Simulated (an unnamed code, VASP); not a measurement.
**One calculation of Mg3Cd2Te5, two programs**

Contents of INCAR:

```
PREC = Accurate
ENCUT = 600
EDIFF = 1E-6
ISMEAR = 0
SIGMA = 0.1
LREAL = False
LASPH = True
NELM = 60
ALGO = Normal
ISIF = 3
LWAVE = False
LCHARG = False
GGA = PE
IBRION = 2
NSW = 80
EDIFFG = -0.025
KPAR = 4
```

The input KPOINTS:

```
regular mesh
0
Gamma
  4 4 4
```

POSCAR

```
Mg3Cd2Te5
1.0
    0.0692344855     -4.6615069389     -0.0350439753
    4.6146638610     -0.0692344855      0.0533156888
   -2.1540615372      2.4888677508     16.4119921123
Mg Cd Te
3 2 5
Direct
    0.1000723316      0.0907053400      0.1953682617
    0.4916976019      0.5050984705     -0.0044323428
    0.8986162743      0.8957270530      0.8057673752
    0.6991393326      0.6902744884      0.3966956895
    0.3072676539      0.3158193568      0.6059907580
    0.0551738303      0.5606779235      0.1006714181
    0.4384399176      0.9522672658      0.8990402853
    0.8520594853      0.3512902572      0.7049779267
    0.2362447964      0.7465211221      0.4993802081
    0.6712887762      0.1416187227      0.2965404202
```

Input for the unnamed code:

```yaml
crystal:
  lattice:
    - [0.0692344855, -4.6615069389, -0.0350439753]
    - [4.614663861, -0.0692344855, 0.0533156888]
    - [-2.1540615372, 2.4888677508, 16.4119921123]
  atoms:
    - { symbol: Mg, position: [0.1000723316, 0.09070534, 0.1953682617] }
    - { symbol: Mg, position: [0.4916976019, 0.5050984705, -0.0044323428] }
    - { symbol: Mg, position: [0.8986162743, 0.895727053, 0.8057673752] }
    - { symbol: Cd, position: [0.6991393326, 0.6902744884, 0.3966956895] }
    - { symbol: Cd, position: [0.3072676539, 0.3158193568, 0.605990758] }
    - { symbol: Te, position: [0.0551738303, 0.5606779235, 0.1006714181] }
    - { symbol: Te, position: [0.4384399176, 0.9522672658, 0.8990402853] }
    - { symbol: Te, position: [0.8520594853, 0.3512902572, 0.7049779267] }
    - { symbol: Te, position: [0.2362447964, 0.7465211221, 0.4993802081] }
    - { symbol: Te, position: [0.6712887762, 0.1416187227, 0.2965404202] }
basis:
  ecutwfc: 420
kpoints:
  mp_grid: { grid: [4, 4, 4] }
hamiltonian:
  xc: pbe
scf:
  occupations: { method: gaussian, width: 0.1 }
  lower_state_search: "off"
output:
  forces: true
  stress: true
  eigenvalues: true
relax:
  adjacent_minimum: "off"
  f_tol: 0.025
  max_steps: 60
  cell: { stress_tol: 0.25 }
```

Change from the starting cell: cell x1, atoms moved at random (sigma 0.05 Å) and cell strained at random (1.5 %), then relaxed without symmetry.

Alike in both runs: task relaxation of cell and atoms; functional PBE; k mesh 4 × 4 × 4; occupations gaussian, width 0.1 eV; no spin polarisation.

|  | VASP | unnamed code |
| --- | --- | --- |
| version | VASP 6.6.1 | unnamed code |
| potentials or method | VASP PAW PBE potentials, release 64 (Mg, Cd, Te) | scalar-relativistic, plane waves, PAW |
| plane-wave cutoff (eV) | 600 | 420 |
| valence electrons in the cell | 60 | 150 |

```tsv
	VASP	unnamed code	unnamed code less VASP
gap on the k mesh at the Fermi level, each at its own relaxed structure (eV)	1.44	1.45	+0.013
relaxed volume (Å³/atom)	35.24	35.20	-0.044
relaxed length of the cell vector where the two differ most in proportion (Å)	4.661	4.656	-0.0050
```

VASP's potentials hold 60 valence electrons a cell and the unnamed code's 150, so a difference there can come from the potentials and not from the codes.

Neither program's run includes spin-orbit coupling.

How long it took:

- unnamed code: 203 s of wall time on 4 threads of an Intel Xeon at 2.7 GHz, started by `dft run input.yaml --threads 4 --pin off --max-ram 8192MiB --backend cpu --events-out ev --progress --plain --runs-dir out`.

Each time is that of a single run on a shared host, so it is rough. The unnamed code's time covers its whole relaxation, of 5 steps. The unnamed code was a development build. These times show the scale of the cost.
